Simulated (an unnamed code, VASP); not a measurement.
**One calculation of K3YV2O8, two programs**

```xyz
14
Lattice="7.1275 -0.5160 -0.5533 0.3940 6.0363 1.2884 0.0709 0.4042 5.5375" Properties=species:S:1:pos:R:3 pbc="T T T"
Y     3.4466    0.2239    3.3347
V     3.4769    1.3082    0.4786
V     5.2655    3.5435    4.7781
O     3.8289    2.5891    2.3392
O     5.3275    1.8381    3.2859
O     0.7876    6.1529    5.9192
O     6.7667    2.6905    2.8632
O     6.5547    1.6427    4.5345
O     1.6755    1.2872    4.7740
O     5.7112    2.1146    1.2160
O     5.8689    0.1320    3.9664
K     0.6255    1.0334    1.7199
K     1.5570    3.8699    4.9873
K     5.3624    4.6467    1.9106
```

Alike in both runs: task single point; functional PBE; k mesh 3 × 3 × 4; no spin polarisation.

```csv
,VASP,unnamed code
version,VASP 6.6.1,unnamed code
potentials or method,"VASP PAW PBE potentials, release 64 (Y_sv, V_sv, O, K_sv)",PAW plane waves
plane-wave cutoff (eV),520,420
occupations,"fermi-dirac, width 0.1 eV",fermi-dirac
valence electrons in the cell,112,112
```

VASP gave:

```
rms of the force components (eV/Å) : 2.155
```

Question: Which values does the unnamed code return?

Answer: rms of the force components (eV/Å): 2.160.

Atom by atom the forces differ by 0.017 eV/Å (rms over components).
